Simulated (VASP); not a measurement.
# MgO (Pm) in VASP: notebook

MgO is run at these levels: LDA; tasks: single point.

Everything below comes from runs of VASP 6.6.1. Logs are shortened: lines on timing, memory, paths and dates and some standing lists are left out, and cuts for length are marked.

### Step 1. The cell of the first run

Symmetry: Pm, No. 6, monoclinic system. Conventional cell: a = 3.486 Å, b = 4.178 Å, c = 3.486 Å, α = 90.00°, β = 120.00°, γ = 90.00°. Mg (site symmetry m) has 5 O at 1.93 to 2.09 Å within 2.6 Å. Mg (site symmetry m) has 5 O at 1.95 to 2.10 Å within 2.6 Å. O (site symmetry m) has 5 Mg at 1.95 to 2.10 Å within 2.6 Å. Within 2.6 Å of O (site symmetry m) lie 5 Mg at 1.93 to 2.09 Å.

### Step 2. Single point, LDA (all Mg atoms moved +0.087 Å, as atom 1 along Cartesian [1 1 0])

The input, INCAR:

```
PREC = Accurate
ENCUT = 840
EDIFF = 1E-6
ISMEAR = 0
SIGMA = 0.05
LREAL = False
LASPH = True
NELM = 120
ALGO = Normal
ISIF = 2
LWAVE = False
LCHARG = False
GGA = CA
NBANDS = 24
GGA_COMPAT = False
```

The input, KPOINTS:

```
regular mesh
0
Gamma
  6 6 6
```

The input, POSCAR:

```
MgO
1.0
    3.4863778627      0.0000000000      0.0000000000
   -1.7431889314      3.0192917963      0.0000000000
    0.0000000000      0.0000000000      4.1780412200
Mg O
2 2
Direct
    0.6946594926      0.3538255042      0.7500000000
    0.3613261593      0.6871588375      0.2500000000
    0.6666666667      0.3333333333      0.2500000000
    0.3333333333      0.6666666667      0.7500000000
```

Potentials or basis: VASP PAW LDA potentials, release 64 (Mg_sv, O).

Run with:

```
$ cat potpaw_LDA.64/Mg_sv/POTCAR potpaw_LDA.64/O/POTCAR > POTCAR
$ mpirun -np 1 vasp_std > vasp.out
```

OUTCAR:

```text
PREC = Accurate
   ENCUT = 840
   EDIFF = 1E-6
   ISMEAR = 0
   LREAL = False
   LASPH = True
   NELM = 120
   ISIF = 2
   GGA = CA

 ion  position               nearest neighbor table
   1  0.695  0.354  0.750-   4 1.93   4 2.04   4 2.08   3 2.09   3 2.09
   2  0.361  0.687  0.250-   3 1.95   3 1.99   4 2.09   4 2.09   3 2.10
   3  0.667  0.333  0.250-   2 1.95   2 1.99   1 2.09   1 2.09   2 2.10
   4  0.333  0.667  0.750-   1 1.93   1 2.04   1 2.08   2 2.09   2 2.09

  LATTYP: Found a hexagonal cell.
 ALAT       =     3.4863778627
 C/A-ratio  =     1.1983902447

  Lattice vectors:

 A1 = (   3.4863778627,   0.0000000000,   0.0000000000)
 A2 = (  -1.7431889314,   3.0192917963,   0.0000000000)
 A3 = (   0.0000000000,   0.0000000000,   4.1780412200)

Analysis of symmetry for initial positions (statically):
=====================================================================
 Subroutine PRICEL returns:
 Original cell was already a primitive cell.

 Routine SETGRP: Setting up the symmetry group for a
 hexagonal supercell.

 Subroutine GETGRP returns: Found  2 space group operations
 (whereof  1 operations were pure point group operations)
 out of a pool of 24 trial point group operations.

The static configuration has the point symmetry C_1 .
 The point group associated with its full space group is C_1h.

Analysis of symmetry for dynamics (positions and initial velocities):
=====================================================================
 Subroutine PRICEL returns:
 Original cell was already a primitive cell.

 Routine SETGRP: Setting up the symmetry group for a
 hexagonal supercell.

 Subroutine GETGRP returns: Found  2 space group operations
 (whereof  1 operations were pure point group operations)
 out of a pool of 24 trial point group operations.

The dynamic configuration has the point symmetry C_1 .
 The point group associated with its full space group is C_1h.

 Subroutine INISYM returns: Found  2 space group operations
 (whereof  1 operations are pure point group operations),
 and found     1 'primitive' translations

----------------------------------------------------------------------------------------

                                     Primitive cell

  volume of cell :      43.9797

  direct lattice vectors                    reciprocal lattice vectors
     3.486377863  0.000000000  0.000000000     0.286830642  0.165601748  0.000000000
    -1.743188931  3.019291796  0.000000000     0.000000000  0.331203497  0.000000000
     0.000000000  0.000000000  4.178041220     0.000000000  0.000000000  0.239346609

  length of vectors
     3.486377863  3.486377863  4.178041220     0.331203497  0.331203497  0.239346609

  position of ions in fractional coordinates (direct lattice)
     0.694659493  0.353825504  0.750000000
     0.361326159  0.687158838  0.250000000
     0.666666667  0.333333333  0.250000000
     0.333333333  0.666666667  0.750000000

  ion indices of the primitive-cell ions
   primitive index   ion index
                 1           1
                 2           2
                 3           3
                 4           4

----------------------------------------------------------------------------------------

 KPOINTS: regular mesh

Automatic generation of k-mesh.
 Grid dimensions read from file:
 generate k-points for:    6    6    6

 Generating k-lattice:

  Cartesian coordinates                     Fractional coordinates (reciprocal lattice)
     0.047805107  0.027600291  0.000000000     0.166666667  0.000000000  0.000000000
     0.000000000  0.055200583  0.000000000     0.000000000  0.166666667  0.000000000
     0.000000000  0.000000000  0.039891102     0.000000000  0.000000000  0.166666667

  Length of vectors
     0.055200583  0.055200583  0.039891102

  Shift w.r.t. Gamma in fractional coordinates (k-lattice)
     0.000000000  0.000000000  0.000000000

 Subroutine IBZKPT returns following result:
 ===========================================

 Found     80 irreducible k-points:

 Following reciprocal coordinates:
            Coordinates               Weight
  0.000000  0.000000  0.000000      1.000000
  0.166667 -0.000000  0.000000      2.000000
  0.000000  0.166667  0.000000      2.000000
 -0.166667  0.166667  0.000000      2.000000
  0.333333 -0.000000  0.000000      2.000000
  0.000000  0.333333  0.000000      2.000000
[... 16 lines left out ...]
  0.000000  0.166667  0.166667      4.000000
 -0.166667  0.166667  0.166667      4.000000
 [... further k-points ...]
   k-points           NKPTS =     80   k-points in BZ     NKDIM =     80   number of bands    NBANDS=     24
   number of dos      NEDOS =    301   number of ions     NIONS =      4
   total plane-waves  NPLWV =  51840
   dimension x,y,z NGX =    36 NGY =   36 NGZ =   40
   dimension x,y,z NGXF=    72 NGYF=   72 NGZF=   80
   ions per type =               2   2
   NGX,Y,Z   is equivalent  to a cutoff of  17.17, 17.17, 15.92 a.u.
   NGXF,Y,Z  is equivalent  to a cutoff of  34.33, 34.33, 31.83 a.u.
 SYSTEM =  unknown system
   PREC   = accura    normal or accurate (medium, high low for compatibility)
   ISTART =      0    job   : 0-new  1-cont  2-samecut
   ICHARG =      2    charge: 1-file 2-atom 10-const
   ISPIN  =      1    spin polarized calculation?
   LNONCOLLINEAR =      F non collinear calculations
   LSORBIT =      F    spin-orbit coupling
   LASPH  =      T    aspherical Exc in radial PAW
   ENCUT  =  840.0 eV  61.74 Ry    7.86 a.u.   8.24  8.24  9.87*2*pi/ulx,y,z
   NELM   =    120;   NELMIN=  2; NELMDL= -5     # of ELM steps
   EDIFF  = 0.1E-05   stopping-criterion for ELM
   LREAL  =      F    real-space projection
   EDIFFG = 0.1E-04   stopping-criterion for IOM
   NSW    =      0    number of steps for IOM
   IBRION =     -1    ionic relax: 0-MD 1-quasi-New 2-CG
   NFREE  =      0    steps in history (QN), initial steepest desc. (CG)
   ISIF   =      2    stress and relaxation
   ISYM   =      2    0-nonsym 1-usesym 2-fastsym
   POTIM  = 0.5000    time-step for ionic-motion
   TEBEG  =    0.0;   TEEND  =   0.0 temperature during run
   PSTRESS=    0.0 pullay stress
   NELECT =      32.0000    total number of electrons
   NUPDOWN=      -1.0000    fix difference up-down
   EMIN   =  10.00;   EMAX   =-10.00  energy-range for DOS
   EFERMI =   0.00;   METHOD = LEGACY
   ISMEAR =     0;   SIGMA  =   0.05  broadening in eV -4-tet -1-fermi 0-gaus
   EFERMI_NEDOS =   21; number of points for ismear=-14 and -15
   IALGO  =     38    algorithm
   IMIX   =      4    mixing-type and parameters
     AMIX     =   0.40;   BMIX     =  1.00
     AMIX_MAG =   1.60;   BMIX_MAG =  1.00
  volume/ion in A,a.u.               =      10.99        74.20
  Fermi-wavevector in a.u.,A,eV,Ry     =   1.472451  2.782528 29.498938  2.168111
  Thomas-Fermi vector in A             =   2.587464
   LORBIT       =      0    0 simple, 1 ext, 2 COOP (PROOUT), +10 PAW based schemes
   GGA     = CA    functional components
   LHFCALC =     F    Hartree Fock is set to
   AEXX    =    0.0000 exact exchange contribution
   IVDW    =     0    specifies the selected vdW correction
   LEPSILON=     F    determine dielectric tensor
   LRPA    =     F    only Hartree local field effects (RPA)
 non-spin polarized calculation
 Gauss-broadening in eV      SIGMA  =   0.05
  energy-cutoff  :      840.00
  volume of cell :       43.98
 maximum number of plane-waves:      2468
 NGX is ok and might be reduce to    36

 number of electron      31.9999994 magnetization

 Free energy of the ion-electron system (eV)
  ---------------------------------------------------
  ext. energy  EPLUGINS =         0.00000000
  ---------------------------------------------------
  free energy    TOTEN  =       -26.07455658 eV

  energy without entropy =      -26.07455658  energy(sigma->0) =      -26.07455658

 E-fermi :   1.8044     XC(G=0): -10.8887

 val. band max:        1.4175190232   @ k =   0.0000   0.0000   0.0000
 cond. band min:       4.7521820493   @ k =   0.0000   0.0000   0.0000
 fundamental gap:      3.3346630261
 Fermi energy:         1.8043984943

 k-point     1 :       0.0000    0.0000    0.0000
  band No.  band energies     occupation
      1     -69.8715      2.00000
      2     -69.8573      2.00000
      3     -37.4016      2.00000
      4     -37.3856      2.00000
      5     -37.3838      2.00000
      6     -37.3490      2.00000
[... 16 lines left out ...]
     23      16.7856      0.00000
     24      16.8181      0.00000

 k-point     2 :       0.1667   -0.0000    0.0000
  band No.  band energies     occupation
      1     -69.8704      2.00000
      2     -69.8582      2.00000
      3     -37.3966      2.00000
      4     -37.3893      2.00000
      5     -37.3857      2.00000
      6     -37.3545      2.00000
[... 16 lines left out ...]
     23      15.8052      0.00000
     24      16.0315      0.00000

 k-point     3 :       0.0000    0.1667    0.0000
  band No.  band energies     occupation
      1     -69.8704      2.00000
      2     -69.8582      2.00000
      3     -37.3966      2.00000
      4     -37.3902      2.00000
      5     -37.3844      2.00000
      6     -37.3554      2.00000
[... 16 lines left out ...]
     23      15.7745      0.00000
     24      16.0374      0.00000
[... 514 lines left out ...]
 k-point    23 :       0.0000    0.1667    0.1667
  band No.  band energies     occupation
      1     -69.8695      2.00000
      2     -69.8590      2.00000
      3     -37.3987      2.00000
      4     -37.3864      2.00000
      5     -37.3794      2.00000
      6     -37.3586      2.00000
[... 16 lines left out ...]
     23      15.7568      0.00000
     24      16.5087      0.00000

 k-point    24 :      -0.1667    0.1667    0.1667
  band No.  band energies     occupation
      1     -69.8695      2.00000
      2     -69.8590      2.00000
      3     -37.3985      2.00000
      4     -37.3873      2.00000
      5     -37.3780      2.00000
      6     -37.3593      2.00000
[... 16 lines left out ...]
     23      15.7902      0.00000
     24      16.4967      0.00000

 [... further k-points ...]

------------------------ aborting loop because EDIFF is reached ----------------------------------------

  FORCE on cell =-STRESS in cart. coord.  units (eV):
  Direction    XX          YY          ZZ          XY          YZ          ZX
  --------------------------------------------------------------------------------------
  -------------------------------------------------------------------------------------
  Total       -0.6590134     -0.6636052     -1.0505429      0.1160405      0.0000000      0.0000000
  in kB      -24.0078096    -24.1750913    -38.2712010      4.2273483      0.0000000      0.0000000
  external PRESSURE =     -28.8180340 kB  Pullay stress =       0.0000000 kB

 VOLUME and BASIS-vectors are now :
 -----------------------------------------------------------------------------
  energy-cutoff  :      840.00
  volume of cell :       43.98
      direct lattice vectors                 reciprocal lattice vectors
     3.486377863  0.000000000  0.000000000     0.286830642  0.165601748  0.000000000
    -1.743188931  3.019291796  0.000000000     0.000000000  0.331203497  0.000000000
     0.000000000  0.000000000  4.178041220     0.000000000  0.000000000  0.239346609

 POSITION                                       TOTAL-FORCE (eV/Angst)
 -----------------------------------------------------------------------------------
      1.80506      1.06830      3.13353        -0.652419     -0.540385      0.000000
      0.06187      2.07473      1.04451        -0.427338     -0.539559      0.000000
      1.74319      1.00643      1.04451         0.425297      0.539578      0.000000
     -0.00000      2.01286      3.13353         0.654459      0.540366      0.000000
 -----------------------------------------------------------------------------------
    total drift:                                0.000923      0.000194     -0.000000

  FREE ENERGIE OF THE ION-ELECTRON SYSTEM (eV)
  ---------------------------------------------------
  free  energy   TOTEN  =       -26.0745565794 eV

  energy  without entropy=      -26.0745565794  energy(sigma->0) =      -26.07455658
```

Run time: 1.9 min. Hardware: 1 thread of AMD EPYC 7R13 (Zen 3), shared host; peak memory 0.24 GiB.

What came out:

```yaml
Free_energy: -26.0746 eV
Pressure: -2.9 GPa
Largest_force: 0.849 eV/Å
Band_gap_on_the_k_mesh: 3.33 eV
```

Forces on the atoms (eV/Å):
```
Mg  -0.652 -0.540  0.000
Mg  -0.427 -0.540  0.000
O    0.425  0.540  0.000
O    0.654  0.540  0.000
```

Caveat: the cell differs from its parent crystal (all Mg atoms moved +0.087 Å, as atom 1 along Cartesian [1 1 0]).

### Step 3. Single point, LDA (all Mg atoms moved +0.037 Å, as atom 1 along Cartesian [1 1 0])

The input, INCAR:

```
ALGO = Normal
EDIFF = 1E-6
ENCUT = 840
GGA_COMPAT = False
ISIF = 2
ISMEAR = 0
LASPH = True
LCHARG = True
LELF = True
LREAL = False
LVHAR = True
LWAVE = False
NBANDS = 24
NELM = 120
PREC = Accurate
SIGMA = 0.05
```

The input, KPOINTS:

```
k-points
0
Gamma
  6 6 6
```

Changes to POSCAR since step 2:

```diff
@@ -8,4 +8,4 @@
 Direct
-    0.6946594926      0.3538255042      0.7500000000
-    0.3613261593      0.6871588375      0.2500000000
+    0.6786635921      0.3421156923      0.7500000000
+    0.3453302587      0.6754490256      0.2500000000
     0.6666666667      0.3333333333      0.2500000000
```

Potentials or basis: VASP PAW LDA potentials, release 64 (Mg_sv, O).

Run with:

```
$ cat potpaw_LDA.64/Mg_sv/POTCAR potpaw_LDA.64/O/POTCAR > POTCAR
$ mpirun -np 1 vasp_std > vasp.out
```

Wall time 3.8 min (1 thread of AMD EPYC 7R13 (Zen 3), shared host); peak memory 0.24 GiB.

Results (log left out):

| Property | Result |
| --- | --- |
| Free energy | -26.1286 eV |
| Pressure | -3.4 GPa |
| Largest force | 0.336 eV/Å |
| Band gap on the k mesh | 3.34 eV |

Forces on the atoms (eV/Å):
```
Mg  -0.248 -0.227  0.000
Mg  -0.207 -0.227  0.000
O    0.207  0.227  0.000
O    0.248  0.227  0.000
```

Stress tensor (GPa, compression positive):
```
-3.27  0.08  0.00
 0.08 -3.27  0.00
 0.00  0.00 -3.70
```

Levels at points of the mesh, in eV from the valence-band top:
```csv
k point,band 13,band 14,band 15,band 16,band 17,band 18,band 19,band 20
"(0.00, 0.00, 0.00)",-1.75,-0.81,-0.81,0.00,3.34,9.25,12.07,12.27
"(0.50, 0.00, 0.00)",-2.36,-1.99,-1.32,-0.52,6.82,8.93,9.67,11.87
"(0.00, 0.50, 0.00)",-2.36,-1.99,-1.32,-0.52,6.82,8.93,9.67,11.87
"(0.50, 0.50, 0.00)",-2.36,-1.99,-1.32,-0.52,6.82,8.93,9.67,11.87
"(0.00, 0.00, 0.50)",-1.34,-1.34,-1.27,-1.27,6.34,6.34,12.60,12.60
"(0.50, 0.00, 0.50)",-1.59,-1.52,-0.84,-0.82,7.13,7.17,11.72,11.84
"(0.00, 0.50, 0.50)",-1.58,-1.53,-0.84,-0.83,7.14,7.16,11.74,11.82
"(0.50, 0.50, 0.50)",-1.56,-1.54,-0.83,-0.83,7.15,7.16,11.77,11.80
```

Caveat: the cell differs from its parent crystal (all Mg atoms moved +0.037 Å, as atom 1 along Cartesian [1 1 0]); the cell stands under tension.
